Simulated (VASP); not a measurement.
# Mg6CdBi (Amm2) in VASP: single point with LDA

Aim: the single point of Mg6CdBi with LDA.

Everything below comes from runs of VASP 6.6.1. Logs are shortened: lines on timing, memory, paths and dates and some standing lists are left out, and cuts for length are marked.

### Step 1. The cell of the first run

The structure is orthorhombic, space group Amm2 (No. 38). The conventional cell has a = 5.418 Å, b = 6.280 Å, c = 11.196 Å, α = 90.00°, β = 90.00°, γ = 90.00°. Within 4.0 Å of Mg (site symmetry m) lie 2 Cd at 3.06 to 3.36 Å and 8 Mg at 3.11 to 3.32 Å and 2 Bi at 3.25 Å. Mg (site symmetry mm2) has 2 Cd at 3.15 Å and 10 Mg at 3.18 to 3.27 Å within 4.1 Å. Within 4.1 Å of Mg (site symmetry m) lie 8 Mg at 3.13 to 3.32 Å and 2 Bi at 3.18 to 3.24 Å and 2 Cd at 3.21 Å. Within 4.1 Å of Mg (site symmetry mm2) lie 2 Bi at 3.14 Å and 10 Mg at 3.17 to 3.27 Å. Cd (site symmetry mm2) has 10 Mg at 3.06 to 3.36 Å and 2 Bi at 3.44 Å within 4.0 Å. Within 4.1 Å of Bi (site symmetry mm2) lie 10 Mg at 3.14 to 3.25 Å and 2 Cd at 3.44 Å.

### Step 2. Single point, LDA

INCAR reads:

```
SYSTEM = Mg6CdBi
PREC = Accurate
ENCUT = 600
EDIFF = 1E-6
ISMEAR = 0
SIGMA = 0.1
LREAL = .False.
LASPH = .True.
NELM = 120
ALGO = Normal
ISIF = 2
LWAVE = .False.
LCHARG = .False.
NBANDS = 30
GGA_COMPAT = .False.
```

KPOINTS reads:

```
Automatic mesh
0
Gamma
  4 4 4
  0 0 0
```

POSCAR reads:

```
Mg6CdBi
1.0
    5.4180150000      0.0000000000      0.0000000000
    0.0000000000      3.1401480000      5.5979360000
    0.0000000000     -3.1401480000      5.5979360000
Mg Cd Bi
6 1 1
Direct
    0.0000000000      0.3312080000      0.8363420000
    0.0000000000      0.8363420000      0.3312080000
    0.0000000000      0.3318480000      0.3318480000
    0.5000000000      0.1617000000      0.6638420000
    0.5000000000      0.6638420000      0.1617000000
    0.5000000000      0.1676580000      0.1676580000
    0.0000000000      0.8481710000      0.8481710000
    0.5000000000      0.6592310000      0.6592310000
```

Potentials or basis: VASP PAW LDA potentials, release 64 (Mg, Cd, Bi_d).

Launch:

```
$ cat potpaw_LDA.64/Mg/POTCAR potpaw_LDA.64/Cd/POTCAR potpaw_LDA.64/Bi_d/POTCAR > POTCAR
$ mpirun -np 1 vasp_std > vasp.out
```

OUTCAR:

```text
SYSTEM = Mg6CdBi
   PREC = Accurate
   ENCUT = 600
   EDIFF = 1E-6
   ISMEAR = 0
   LREAL = .False.
   LASPH = .True.
   NELM = 120
   ISIF = 2

 ion  position               nearest neighbor table
   1  0.000  0.331  0.836-   7 3.06   2 3.11   2 3.17   3 3.18   3 3.24   8 3.25   8 3.25   6 3.26
                             6 3.26   4 3.32   4 3.32   7 3.36
   2  0.000  0.836  0.331-   7 3.06   1 3.11   1 3.17   3 3.18   3 3.24   8 3.25   8 3.25   6 3.26
                             6 3.26   5 3.32   5 3.32   7 3.36
   3  0.000  0.332  0.332-   7 3.15   7 3.15   1 3.18   2 3.18   1 3.24   2 3.24   4 3.26   5 3.26
                             4 3.26   5 3.26   6 3.27   6 3.27
   4  0.500  0.162  0.664-   5 3.13   5 3.15   6 3.17   8 3.18   7 3.21   7 3.21   8 3.24   6 3.25
                             3 3.26   3 3.26   1 3.32   1 3.32
   5  0.500  0.664  0.162-   4 3.13   4 3.15   6 3.17   8 3.18   7 3.21   7 3.21   8 3.24   6 3.25
                             3 3.26   3 3.26   2 3.32   2 3.32
   6  0.500  0.168  0.168-   8 3.14   8 3.14   4 3.17   5 3.17   5 3.25   4 3.25   1 3.26   2 3.26
                             1 3.26   2 3.26   3 3.27   3 3.27
   7  0.000  0.848  0.848-   1 3.06   2 3.06   3 3.15   3 3.15   4 3.21   5 3.21   4 3.21   5 3.21
                             1 3.36   2 3.36   8 3.44   8 3.44
   8  0.500  0.659  0.659-   6 3.14   6 3.14   4 3.18   5 3.18   5 3.24   4 3.24   1 3.25   2 3.25
                             1 3.25   2 3.25   7 3.44   7 3.44

  LATTYP: Found a base centered orthorhombic cell.
 ALAT       =     6.2802960000
 B/A-ratio  =     1.7826981403
 C/A-ratio  =     0.8627005797

  Lattice vectors:

 A1 = (   0.0000000000,   3.1401480000,  -5.5979360000)
 A2 = (   0.0000000000,   3.1401480000,   5.5979360000)
 A3 = (   5.4180150000,   0.0000000000,   0.0000000000)

Analysis of symmetry for initial positions (statically):
=====================================================================
 Subroutine PRICEL returns:
 Original cell was already a primitive cell.

 Routine SETGRP: Setting up the symmetry group for a
 base centered orthorhombic supercell.

 Subroutine GETGRP returns: Found  4 space group operations
 (whereof  4 operations were pure point group operations)
 out of a pool of  8 trial point group operations.

The static configuration has the point symmetry C_2v.

Analysis of symmetry for dynamics (positions and initial velocities):
=====================================================================
 Subroutine PRICEL returns:
 Original cell was already a primitive cell.

 Routine SETGRP: Setting up the symmetry group for a
 base centered orthorhombic supercell.

 Subroutine GETGRP returns: Found  4 space group operations
 (whereof  4 operations were pure point group operations)
 out of a pool of  8 trial point group operations.

The dynamic configuration has the point symmetry C_2v.
[... 119 lines left out ...]
   NUPDOWN=      -1.0000    fix difference up-down
   EMIN   =  10.00;   EMAX   =-10.00  energy-range for DOS
   EFERMI =   0.00;   METHOD = LEGACY
   ISMEAR =     0;   SIGMA  =   0.10  broadening in eV -4-tet -1-fermi 0-gaus
   EFERMI_NEDOS =   21; number of points for ismear=-14 and -15
   IALGO  =     38    algorithm
   IMIX   =      4    mixing-type and parameters
     AMIX     =   0.40;   BMIX     =  1.00
     AMIX_MAG =   1.60;   BMIX_MAG =  1.00
  volume/ion in A,a.u.               =      23.81       160.68
  Fermi-wavevector in a.u.,A,eV,Ry     =   0.964896  1.823388 12.667342  0.931023
  Thomas-Fermi vector in A             =   2.094566
   LORBIT       =      0    0 simple, 1 ext, 2 COOP (PROOUT), +10 PAW based schemes
   GGA     = CA    functional components
   LHFCALC =     F    Hartree Fock is set to
   AEXX    =    0.0000 exact exchange contribution
   IVDW    =     0    specifies the selected vdW correction
   LEPSILON=     F    determine dielectric tensor
   LRPA    =     F    only Hartree local field effects (RPA)
 non-spin polarized calculation
 Gauss-broadening in eV      SIGMA  =   0.10
  energy-cutoff  :      600.00
  volume of cell :      190.48
 maximum number of plane-waves:      6396
 NGX is ok and might be reduce to    48

 number of electron      39.0000000 magnetization

 Free energy of the ion-electron system (eV)
  ---------------------------------------------------
  ext. energy  EPLUGINS =         0.00000000
  ---------------------------------------------------
  free energy    TOTEN  =       -17.49121778 eV

  energy without entropy =      -17.46804815  energy(sigma->0) =      -17.47963296

 E-fermi :   3.5219     XC(G=0):  -9.2719

 val. band max:        3.5199948301   @ k =   0.2500   0.5000   0.0000
 cond. band min:       3.5462296293   @ k =   0.0000   0.5000   0.2500
 fundamental gap:      0.0262347991
 Fermi energy:         3.5218773872

 k-point     1 :       0.0000    0.0000    0.0000
  band No.  band energies     occupation
      1     -19.2551      2.00000
      2     -19.2466      2.00000
      3     -19.2457      2.00000
      4     -19.2429      2.00000
      5     -19.2357      2.00000
      6      -7.8778      2.00000
[... 682 lines left out ...]
     29       7.7149      0.00000
     30       8.2558      0.00000

------------------------ aborting loop because EDIFF is reached ----------------------------------------

  FORCE on cell =-STRESS in cart. coord.  units (eV):
  Direction    XX          YY          ZZ          XY          YZ          ZX
  --------------------------------------------------------------------------------------
  -------------------------------------------------------------------------------------
  Total       -3.8791341     -4.2651304     -3.4664616      0.0000000      0.0000000      0.0000000
  in kB      -32.6285014    -35.8752264    -29.1573957      0.0000000      0.0000000      0.0000000
  external PRESSURE =     -32.5537078 kB  Pullay stress =       0.0000000 kB

 VOLUME and BASIS-vectors are now :
 -----------------------------------------------------------------------------
  energy-cutoff  :      600.00
  volume of cell :      190.48
      direct lattice vectors                 reciprocal lattice vectors
     5.418015000  0.000000000  0.000000000     0.184569441  0.000000000  0.000000000
     0.000000000  3.140148000  5.597936000     0.000000000  0.159228164  0.089318635
     0.000000000 -3.140148000  5.597936000     0.000000000 -0.159228164  0.089318635

 POSITION                                       TOTAL-FORCE (eV/Angst)
 -----------------------------------------------------------------------------------
      0.00000     -1.58620      6.53587         0.000000     -0.072496     -0.023925
      0.00000      1.58620      6.53587         0.000000      0.072496     -0.023925
      0.00000      0.00000      3.71533         0.000000      0.000000      0.009247
      2.70901     -1.57680      4.62133         0.000000     -0.028926     -0.052585
      2.70901      1.57680      4.62133         0.000000      0.028926     -0.052585
      2.70901      0.00000      1.87708         0.000000      0.000000     -0.010665
      0.00000      0.00000      9.49601         0.000000      0.000000      0.216566
      2.70901      0.00000      7.38067         0.000000      0.000000     -0.062127
 -----------------------------------------------------------------------------------
    total drift:                                0.000000     -0.000000      0.000116

  FREE ENERGIE OF THE ION-ELECTRON SYSTEM (eV)
  ---------------------------------------------------
  free  energy   TOTEN  =       -17.4912177771 eV

  energy  without entropy=      -17.4680481527  energy(sigma->0) =      -17.47963296
```

OSZICAR:

```text
N       E                     dE             d eps       ncg     rms          rms(c)
DAV:   1     0.258077554479E+03    0.25808E+03   -0.17443E+04  1260   0.125E+03
DAV:   2     0.188770948527E+01   -0.25619E+03   -0.24686E+03  1290   0.299E+02
DAV:   3    -0.173061210878E+02   -0.19194E+02   -0.18902E+02  1544   0.866E+01
DAV:   4    -0.177872569195E+02   -0.48114E+00   -0.48040E+00  1530   0.139E+01
DAV:   5    -0.178027279408E+02   -0.15471E-01   -0.15470E-01  1784   0.238E+00    0.306E+00
DAV:   6    -0.175501162987E+02    0.25261E+00   -0.51230E-01  1516   0.438E+00    0.242E+00
DAV:   7    -0.175076233208E+02    0.42493E-01   -0.89369E-02  1570   0.136E+00    0.118E+00
DAV:   8    -0.174923186578E+02    0.15305E-01   -0.13501E-02  1524   0.831E-01    0.195E-01
DAV:   9    -0.174913195141E+02    0.99914E-03   -0.12335E-03  1476   0.205E-01    0.681E-02
DAV:  10    -0.174912285791E+02    0.90935E-04   -0.34189E-04  1630   0.130E-01    0.254E-02
DAV:  11    -0.174912182847E+02    0.10294E-04   -0.29452E-05  1492   0.307E-02    0.113E-02
DAV:  12    -0.174912177771E+02    0.50757E-06   -0.68653E-06  1452   0.111E-02
   1 F= -.17491218E+02 E0= -.17479633E+02  d E =-.231696E-01
```

Run time: 2.9 min. Hardware: 1 thread of Intel Xeon (Emerald Rapids), shared host; peak memory 0.39 GiB.

What came out:

```
Free energy            : -17.4912 eV
Pressure               : -3.3 GPa
Largest force          : 0.217 eV/Å
Band gap on the k mesh : zero (an odd number of electrons rules out a gap without spin polarisation)
```

Forces in eV/Å, atoms in the order of the input:
```
Mg   0.000 -0.072 -0.024
Mg   0.000  0.072 -0.024
Mg   0.000  0.000  0.009
Mg   0.000 -0.029 -0.053
Mg   0.000  0.029 -0.053
Mg   0.000  0.000 -0.011
Cd   0.000  0.000  0.217
Bi   0.000  0.000 -0.062
```

Caveat: the cell stands under tension; spin-orbit coupling is left out, which moves the levels of the heavy elements.

The gap in the log of VASP goes by the Fermi energy; the results here count the filled bands.